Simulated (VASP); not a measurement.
# Na (Im-3m) in VASP: settings compared, part 2 of 3

VASP 6.6.1.

### Step 3. Single point, PBE, collinear spin

INCAR reads:

```
ALGO = Normal ; EDIFF = 1E-6
ENCUT = 500 ; GGA = PE
GGA_COMPAT = False ; ISIF = 2
ISMEAR = 0 ; ISPIN = 2
ISYM = 0 ; LASPH = True
LCHARG = True ; LELF = True
LORBIT = 11 ; LREAL = False
LVHAR = True ; LWAVE = False
MAGMOM = 4.33 ; NBANDS = 14
NELM = 200 ; NUPDOWN = 5.0
PREC = Accurate ; SIGMA = 0.1
```

KPOINTS reads:

```
Automatic mesh
0
Gamma
  6 2 5
  0 0 0.5
```

POSCAR reads:

```
Na
1.0
   -2.1040267987      2.1040267987      2.1040267987
    2.1040267987     -2.1040267987      2.1040267987
    2.1040267987      2.1040267987     -2.1040267987
Na
1
Direct
    0.0000000000      0.0000000000      0.0000000000
```

Potentials or basis: VASP PAW PBE potentials, release 64 (Na_pv).

Command:

```
$ cat potpaw_PBE.64/Na_pv/POTCAR > POTCAR
$ mpirun -np 1 vasp_std > vasp.out
```

OUTCAR:

```text
EDIFF = 1E-6
   ENCUT = 500
   GGA = PE
   ISIF = 2
   ISMEAR = 0
   ISPIN = 2
   ISYM = 0
   LASPH = True
   LORBIT = 11
   LREAL = False
   NELM = 200
   NUPDOWN = 5.0
   PREC = Accurate

 ion  position               nearest neighbor table
   1  0.000  0.000  0.000-

IMPORTANT INFORMATION: All symmetrisations will be switched off!
NOSYMM: (Re-)initialisation of all symmetry stuff for point group C_1.

----------------------------------------------------------------------------------------

                                     Primitive cell

  volume of cell :      37.2575

  direct lattice vectors                    reciprocal lattice vectors
    -2.104026799  2.104026799  2.104026799     0.000000000  0.237639559  0.237639559
     2.104026799 -2.104026799  2.104026799     0.237639559  0.000000000  0.237639559
     2.104026799  2.104026799 -2.104026799     0.237639559  0.237639559  0.000000000

  length of vectors
     3.644281316  3.644281316  3.644281316     0.336073087  0.336073087  0.336073087

  position of ions in fractional coordinates (direct lattice)
     0.000000000  0.000000000  0.000000000

  ion indices of the primitive-cell ions
   primitive index   ion index
                 1           1

----------------------------------------------------------------------------------------

 KPOINTS: Automatic mesh

Automatic generation of k-mesh.
 Grid dimensions read from file:
 generate k-points for:    6    2    5

 Generating k-lattice:

  Cartesian coordinates                     Fractional coordinates (reciprocal lattice)
     0.000000000  0.039606593  0.039606593     0.166666667  0.000000000  0.000000000
     0.118819779  0.000000000  0.118819779     0.000000000  0.500000000  0.000000000
     0.047527912  0.047527912  0.000000000     0.000000000  0.000000000  0.200000000

  Length of vectors
     0.056012181  0.168036543  0.067214617

  Shift w.r.t. Gamma in fractional coordinates (k-lattice)
     0.000000000  0.000000000  0.500000000

 -----------------------------------------------------------------------------
[... 130 lines left out ...]
  band No.  band energies     occupation
      1     -55.1418      1.00000
      2     -55.1346      1.00000
      3     -51.3368      1.00000
      4      -5.6936      1.00000
      5       6.1317      0.00000
      6       7.1107      0.00000
      7       7.4078      0.00000
      8       8.1324      0.00000
      9       8.9891      0.00000
     10       9.5431      0.00000
     11      10.3450      0.00000
     12      10.8530      0.00000
     13      11.3412      0.00000
     14      14.0513      0.00000
[... 379 lines left out ...]
      3     -51.3384      1.00000
      4      -2.0185      1.00000
      5       0.5541      1.00000
      6       1.6878      1.00000
      7       5.2418      0.00000
      8       7.2214      0.00000
      9       7.8032      0.00000
     10       9.0198      0.00000
     11       9.7996      0.00000
     12      13.2323      0.00000
     13      15.4278      0.00000
     14      18.7582      0.00000

 [... further k-points ...]

 spin component 2

 k-point     1 :       0.0000    0.0000    0.1000
  band No.  band energies     occupation
      1     -48.3598      1.00000
      2     -46.5837      0.00000
      3     -46.5714      0.00000
      4      -2.1078      0.00000
      5      10.0136      0.00000
      6      10.5993      0.00000
      7      10.9939      0.00000
      8      12.1734      0.00000
      9      12.5909      0.00000
     10      13.3561      0.00000
     11      13.9085      0.00000
     12      14.1383      0.00000
     13      14.6152      0.00000
     14      17.3884      0.00000
[... 379 lines left out ...]
      3     -46.5726      0.00000
      4       1.6665      0.00000
      5       3.9003      0.00000
      6       5.2834      0.00000
      7       8.8840      0.00000
      8      10.6919      0.00000
      9      12.1960      0.00000
     10      12.8104      0.00000
     11      13.3876      0.00000
     12      16.5673      0.00000
     13      18.4425      0.00000
     14      22.0742      0.00000

 [... further k-points ...]
[... 5 lines left out ...]
  --------------------------------------------------------------------------------------
  -------------------------------------------------------------------------------------
  Total        1.0540266      0.3832610      0.7777300      1.2496344      0.6078744     -0.9132942
  in kB       45.3261007     16.4812967     33.4445719     53.7377842     26.1403042    -39.2742108
  external PRESSURE =      31.7506564 kB  Pullay stress =       0.0000000 kB

 VOLUME and BASIS-vectors are now :
 -----------------------------------------------------------------------------
  energy-cutoff  :      500.00
  volume of cell :       37.26
      direct lattice vectors                 reciprocal lattice vectors
    -2.104026799  2.104026799  2.104026799     0.000000000  0.237639559  0.237639559
     2.104026799 -2.104026799  2.104026799     0.237639559  0.000000000  0.237639559
     2.104026799  2.104026799 -2.104026799     0.237639559  0.237639559  0.000000000

 POSITION                                       TOTAL-FORCE (eV/Angst)
 -----------------------------------------------------------------------------------
      0.00000      0.00000      0.00000         0.000000     -0.000000     -0.000000
 -----------------------------------------------------------------------------------
    total drift:                                0.000000     -0.000000     -0.000000

  FREE ENERGIE OF THE ION-ELECTRON SYSTEM (eV)
  ---------------------------------------------------
  free  energy   TOTEN  =        77.8848416805 eV

  energy  without entropy=       77.8853845308  energy(sigma->0) =       77.88511311

 total charge

# of ion       s       p       d       tot
------------------------------------------
    1        1.355   4.417   0.000   5.772

 magnetization (x)

# of ion       s       p       d       tot
------------------------------------------
    1        1.355   2.437   0.000   3.792
```

OSZICAR:

```text
N       E                     dE             d eps       ncg     rms          rms(c)
DAV:   1     0.891978389816E+02    0.89198E+02   -0.32757E+03  1804   0.432E+02
DAV:   2     0.566686318649E+02   -0.32529E+02   -0.31511E+02  1966   0.134E+02
[... 13 lines left out ...]
DAV:  62     0.778848434050E+02   -0.17688E-04   -0.64220E-06  1814   0.256E-02    0.260E-03
DAV:  63     0.778848436316E+02    0.22659E-06   -0.39764E-05  2074   0.674E-02    0.101E-03
DAV:  64     0.778848426157E+02   -0.10158E-05   -0.14540E-05  1854   0.393E-02    0.137E-03
DAV:  65     0.778848436026E+02    0.98685E-06   -0.38655E-05  1948   0.668E-02    0.257E-03
DAV:  66     0.778848419319E+02   -0.16706E-05   -0.18131E-06  1468   0.137E-02    0.208E-03
DAV:  67     0.778848416805E+02   -0.25149E-06   -0.12724E-06  1530   0.126E-02
   1 F= 0.77884842E+02 E0= 0.77885113E+02  d E =-.542850E-03  mag=     5.0000
```

stdout:

```text
POSCAR found type information on POSCAR Na
 POSCAR found :  1 types and       1 ions
 scaLAPACK will be used
 LDA part: xc-table for (Slater+PW92), standard interpolation
 -----------------------------------------------------------------------------
|                                                                             |
|           W    W    AA    RRRRR   N    N  II  N    N   GGGG   !!!           |
|           W    W   A  A   R    R  NN   N  II  NN   N  G    G  !!!           |
|           W    W  A    A  R    R  N N  N  II  N N  N  G       !!!           |
|           W WW W  AAAAAA  RRRRR   N  N N  II  N  N N  G  GGG   !            |
|           WW  WW  A    A  R   R   N   NN  II  N   NN  G    G                |
|           W    W  A    A  R    R  N    N  II  N    N   GGGG   !!!           |
|                                                                             |
|     Your reciprocal lattice and k-lattice belong to different lattice       |
|     classes:                                                                |
|                                                                             |
|        The reciprocal lattice is face-centered cubic,                       |
|        whereas your k-lattice is triclinic.                                 |
|                                                                             |
|     Results are often still useful ...                                      |
|                                                                             |
 -----------------------------------------------------------------------------

 POSCAR, INCAR and KPOINTS ok, starting setup
 FFT: planning ... GRIDC
 FFT: planning ... GRID_SOFT
 FFT: planning ... GRID
 WAVECAR not read
 entering main loop
```

Run time: 2.5 min. Hardware: 1 thread of Intel Xeon 8481C, shared host; peak memory 0.17 GiB.

Results:

```
Free energy                                           : 77.8848 eV
Pressure                                              : 3.2 GPa
Net moment                                            : 5.00 μB per cell
Site moments                                          : Na +3.79 μB
Valence electrons inside the program's atomic spheres : Na 5.77
```

Stress tensor (GPa, compression positive):
```
 4.53  5.37 -3.93
 5.37  1.65  2.61
-3.93  2.61  3.34
```

Caveat: the k points lie up to 0.86 Å⁻¹ apart, too coarse for converged energies, forces and pressures; the total moment is fixed, so each spin has its own Fermi level and the state may be an excited one.

### Step 4. Single point, r2SCAN

POSCAR is that of step 3.

INCAR.step1 reads:

```
SYSTEM = Na
  PREC = Accurate
  ENCUT = 550
  ISMEAR = 0
  SIGMA = 0.1
  LREAL = .False.
  LASPH = .True.
  NELM = 120
  NBANDS = 10
  GGA = PE
  ALGO = Normal
  EDIFF = 1E-5
  LWAVE = .True.
  LCHARG = .False.
  GGA_COMPAT = .False.
```

INCAR.step2 reads:

```
SYSTEM = Na
  PREC = Accurate
  ENCUT = 550
  EDIFF = 1E-6
  ISMEAR = 0
  SIGMA = 0.1
  LREAL = .False.
  LASPH = .True.
  NELM = 120
  ALGO = Normal
  ISIF = 2
  LWAVE = .False.
  LCHARG = .True.
  METAGGA = R2SCAN
  LMIXTAU = .True.
  LELF = .True.
  LVHAR = .True.
  NBANDS = 10
  ISTART = 1
  GGA_COMPAT = .False.
```

KPOINTS reads:

```
Automatic mesh
0
Gamma
  8 8 8
  0 0 0
```

Potentials or basis: VASP PAW PBE potentials, release 64 (Na_pv).

Command:

```
$ cat potpaw_PBE.64/Na_pv/POTCAR > POTCAR
$ cp INCAR.step1 INCAR
$ mpirun -np 1 vasp_std > vasp.out
$ cp INCAR.step2 INCAR
$ mpirun -np 1 vasp_std > vasp.out
```

OUTCAR:

```text
SYSTEM = Na
   PREC = Accurate
   ENCUT = 550
   EDIFF = 1E-6
   ISMEAR = 0
   LREAL = .False.
   LASPH = .True.
   NELM = 120
   ISIF = 2
   METAGGA = R2SCAN
   ISTART = 1

 ion  position               nearest neighbor table
   1  0.000  0.000  0.000-

  LATTYP: Found a body centered cubic cell.
 ALAT       =     4.2080535974

  Lattice vectors:

 A1 = (  -2.1040267987,   2.1040267987,   2.1040267987)
 A2 = (   2.1040267987,  -2.1040267987,   2.1040267987)
 A3 = (   2.1040267987,   2.1040267987,  -2.1040267987)

Analysis of symmetry for initial positions (statically):
=====================================================================
 Subroutine PRICEL returns:
 Original cell was already a primitive cell.

 Routine SETGRP: Setting up the symmetry group for a
 body centered cubic supercell.

 Subroutine GETGRP returns: Found 48 space group operations
 (whereof 48 operations were pure point group operations)
 out of a pool of 48 trial point group operations.

The static configuration has the point symmetry O_h .

Analysis of symmetry for dynamics (positions and initial velocities):
[... 157 lines left out ...]
 E-fermi :   0.4327     XC(G=0):  -6.9039

 val. band max:        0.2566828035   @ k =   0.2500   0.2500   0.0000
 cond. band min:       0.5185752264   @ k =   0.3750   0.1250   0.0000
 fundamental gap:      0.2618924230
 Fermi energy:         0.4327034611

 k-point     1 :       0.0000    0.0000    0.0000
  band No.  band energies     occupation
      1     -25.6820      2.00000
      2     -25.6820      2.00000
      3     -25.6820      2.00000
      4      -3.1441      2.00000
      5      12.7190      0.00000
      6      12.7190      0.00000
      7      12.7191      0.00000
      8      13.9278      0.00000
      9      13.9278      0.00000
     10      14.5397      0.00000
[... 287 lines left out ...]
 k-point    24 :      -0.3750    0.3750    0.2500
  band No.  band energies     occupation
      1     -25.7084      2.00000
      2     -25.6988      2.00000
      3     -25.6952      2.00000
      4       0.5353      0.14695
      5       4.8510      0.00000
      6       6.8356      0.00000
      7       7.5282      0.00000
      8       9.8914      0.00000
      9      13.9669      0.00000
     10      14.9597      0.00000

 [... further k-points ...]
[... 5 lines left out ...]
  --------------------------------------------------------------------------------------
  -------------------------------------------------------------------------------------
  Total        0.0440353      0.0440353      0.0440353      0.0000000      0.0000000      0.0000000
  in kB        1.8936412      1.8936412      1.8936412      0.0000000      0.0000000      0.0000000
  external PRESSURE =       1.8936412 kB  Pullay stress =       0.0000000 kB

 VOLUME and BASIS-vectors are now :
 -----------------------------------------------------------------------------
  energy-cutoff  :      550.00
  volume of cell :       37.26
      direct lattice vectors                 reciprocal lattice vectors
    -2.104026799  2.104026799  2.104026799     0.000000000  0.237639559  0.237639559
     2.104026799 -2.104026799  2.104026799     0.237639559  0.000000000  0.237639559
     2.104026799  2.104026799 -2.104026799     0.237639559  0.237639559  0.000000000

 POSITION                                       TOTAL-FORCE (eV/Angst)
 -----------------------------------------------------------------------------------
      0.00000      0.00000      0.00000         0.000000      0.000000      0.000000
 -----------------------------------------------------------------------------------
    total drift:                               -0.000000     -0.000000     -0.000000

  FREE ENERGIE OF THE ION-ELECTRON SYSTEM (eV)
  ---------------------------------------------------
  free  energy   TOTEN  =        -3.5457656416 eV

  energy  without entropy=       -3.5421923531  energy(sigma->0) =       -3.54397900
```

OSZICAR.step1:

```text
N       E                     dE             d eps       ncg     rms          rms(c)
DAV:   1     0.291464328643E+02    0.29146E+02   -0.38927E+03   584   0.622E+02
DAV:   2    -0.678287232383E+00   -0.29825E+02   -0.29732E+02   594   0.153E+02
DAV:   3    -0.129905598333E+01   -0.62077E+00   -0.62043E+00   734   0.239E+01
DAV:   4    -0.130362291329E+01   -0.45669E-02   -0.45667E-02   686   0.190E+00
DAV:   5    -0.130368581528E+01   -0.62902E-04   -0.62901E-04   690   0.206E-01    0.205E-01
DAV:   6    -0.130330025083E+01    0.38556E-03   -0.48901E-04   702   0.264E-01    0.138E-01
DAV:   7    -0.130304287184E+01    0.25738E-03   -0.99605E-04   656   0.315E-01    0.159E-02
DAV:   8    -0.130303553882E+01    0.73330E-05   -0.44959E-05   718   0.110E-01
   1 F= -.13030355E+01 E0= -.13011976E+01  d E =-.367585E-02
```

Wall time 41 s (1 thread of Intel Xeon 8481C, shared host); peak memory 0.15 GiB.

What came out:

```yaml
Free_energy: -3.5458 eV
Pressure: 0.2 GPa
Band_gap_on_the_k_mesh: zero (an odd number of electrons rules out a gap without spin polarisation)
```

Caveat: the PAW data sets were made with another functional, which shifts forces and pressure a little.

[end of part 2 of 3]

The gap in the log of VASP goes by the Fermi energy; the results here count the filled bands.